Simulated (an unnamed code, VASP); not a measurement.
Two plane-wave programs on Al3Ga2As5

The input INCAR:

```
ALGO     = Normal         # electronic algorithm
EDIFF    = 1E-6           # SCF threshold, eV
ENCUT    = 500            # plane-wave cutoff, eV
GGA      = PE             # functional
GGA_COMPAT= False        
ISIF     = 2              # what is computed and relaxed
ISMEAR   = 0              # smearing method
LASPH    = True           # aspherical terms in the spheres
LCHARG   = False          # write CHGCAR
LREAL    = False          # projectors in reciprocal space
LWAVE    = False          # write WAVECAR
NBANDS   = 41             # bands
NELM     = 120            # most SCF steps
PREC     = Accurate       # precision mode
SIGMA    = 0.1            # smearing width, eV
```

The input KPOINTS:

```
k-points
0
Gamma
  4 4 4
```

The input POSCAR:

```
Al3Ga2As5
1.0
   -4.0562222000      0.0000000000      0.0000000000
    0.0000000000      0.0000000000      5.7335302000
    2.0281111000     10.1416344000     -2.8667651000
Al Ga As
3 2 5
Direct
    1.0000000000      0.0001290000      0.0000000000
    0.7998850000      0.7997190000      0.5997700000
    0.2001150000      0.1999490000      0.4002300000
    0.5999930000      0.6000580000      0.1999860000
    0.4000070000      0.4000720000      0.8000140000
    0.1000730000      0.3484770000      0.2001460000
    0.5000000000      0.7514710000      0.0000000000
    0.8999270000      0.1483310000      0.7998540000
    0.2997525000      0.5506490000      0.5995050000
    0.7002475000      0.9511440000      0.4004950000
```

Input for the unnamed code:

```yaml
crystal:
  lattice:
    - [-4.0562222, 0.0, 0.0]
    - [0.0, 0.0, 5.7335302]
    - [2.0281111, 10.1416344, -2.8667651]
  atoms:
    - { symbol: Al, position: [1.0, 0.000129, 0.0] }
    - { symbol: Al, position: [0.799885, 0.799719, 0.59977] }
    - { symbol: Al, position: [0.200115, 0.199949, 0.40023] }
    - { symbol: Ga, position: [0.599993, 0.600058, 0.199986] }
    - { symbol: Ga, position: [0.400007, 0.400072, 0.800014] }
    - { symbol: As, position: [0.100073, 0.348477, 0.200146] }
    - { symbol: As, position: [0.5, 0.751471, 0.0] }
    - { symbol: As, position: [0.899927, 0.148331, 0.799854] }
    - { symbol: As, position: [0.2997525, 0.550649, 0.599505] }
    - { symbol: As, position: [0.7002475, 0.951144, 0.400495] }
basis:
  ecutwfc: 420
kpoints:
  mp_grid: { grid: [4, 4, 4] }
hamiltonian:
  xc: pbe
scf:
  occupations: { method: gaussian, width: 0.1 }
  lower_state_search: "off"
output:
  forces: true
  stress: true
  eigenvalues: true
```

Alike in both runs: task single point; functional PBE; k mesh 4 × 4 × 4; occupations gaussian, width 0.1 eV; no spin polarisation.

|  | VASP | unnamed code |
| --- | --- | --- |
| version | VASP 6.6.1 | unnamed code |
| potentials or method | VASP PAW PBE potentials, release 64 (Al, Ga_d, As) | scalar-relativistic, plane waves, PAW |
| plane-wave cutoff (eV) | 500 | 420 |
| valence electrons in the cell | 60 | 110 |

```csv
,VASP,unnamed code,unnamed code less VASP
gap on the k mesh at the Fermi level (eV),1.08,1.08,-0.003
least direct gap on the mesh (eV),1.08,1.08,-0.003
pressure (GPa),0.2,0.0,-0.16
"traceless stress, the component that is largest in VASP (GPa)",0.46,0.46,-0.003
rms of the force components (eV/Å),0.006,0.005,-0.0006
```

Atom by atom the forces differ by 0.001 eV/Å (rms over components). With one functional, cell and mesh, what is left measures potentials, basis and numerics. VASP's potentials hold 60 valence electrons a cell and the unnamed code's 110, so a difference there can come from the potentials and not from the codes.

How long it took:

- unnamed code: 11 s of wall time on 4 threads of an Arm Neoverse N1, started by `dft run input.yaml --threads 4 --pin off --max-ram 8192MiB --backend cpu --events-out ev --progress --plain --runs-dir out`.

Each run was timed once on a shared host, so it is rough. A run may also have computed things that aren't shown. The unnamed code was a development build. These times show the scale of the cost.
